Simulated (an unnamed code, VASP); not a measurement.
## One calculation of BN, two programs

```
B N
1.0
     2.48231    0.00000    0.00000
    -1.24115    2.14974    0.00000
     0.00000    0.00000    7.30990
B N
2 2
Direct
  0.33333 0.66667 0.25000
  0.66667 0.33333 0.75000
  0.33333 0.66667 0.75000
  0.66667 0.33333 0.25000
```

Alike in both runs: task single point; functional LDA; k mesh 12 × 12 × 4; occupations gaussian, width 0.05 eV; no spin polarisation.

```csv
,VASP,unnamed code
version,VASP 6.6.1,unnamed code
potentials or method,"VASP PAW LDA potentials, release 64 (B, N), cutoff 520 eV","scalar-relativistic, plane waves, PAW"
valence electrons in the cell,16,16
```

|  | VASP | unnamed code | unnamed code less VASP |
| --- | --- | --- | --- |
| gap on the k mesh at the Fermi level (eV) | 4.27 | 4.28 | +0.012 |
| least direct gap on the mesh (eV) | 4.59 | 4.59 | +0.006 |
| pressure (GPa) | 1.6 | 1.1 | -0.54 |
| traceless stress, the component that is largest in VASP (GPa) | -3.24 | -2.51 | +0.729 |

LDA's correlation is that of Perdew and Zunger in VASP and of Perdew and Wang (1992) in the unnamed code.

How long it took:

|  | VASP | unnamed code |
| --- | --- | --- |
| wall time | not given | 1.4 s |
| run on | 1 core | 1 thread |
| processor | AMD EPYC 9R45 (Zen 5) | Intel Xeon 6975P-C (Granite Rapids) |
| launch command | `mpirun -np 1 vasp_std > vasp.out` | `dft run input.yaml --threads 1 --pin off --max-ram 2048MiB --backend cpu --events-out ev --progress --plain --runs-dir out` |

Each run was timed once on a shared host, so it is rough. A time includes anything else that the run computed. The unnamed code was a development build. These times show the scale of the cost.
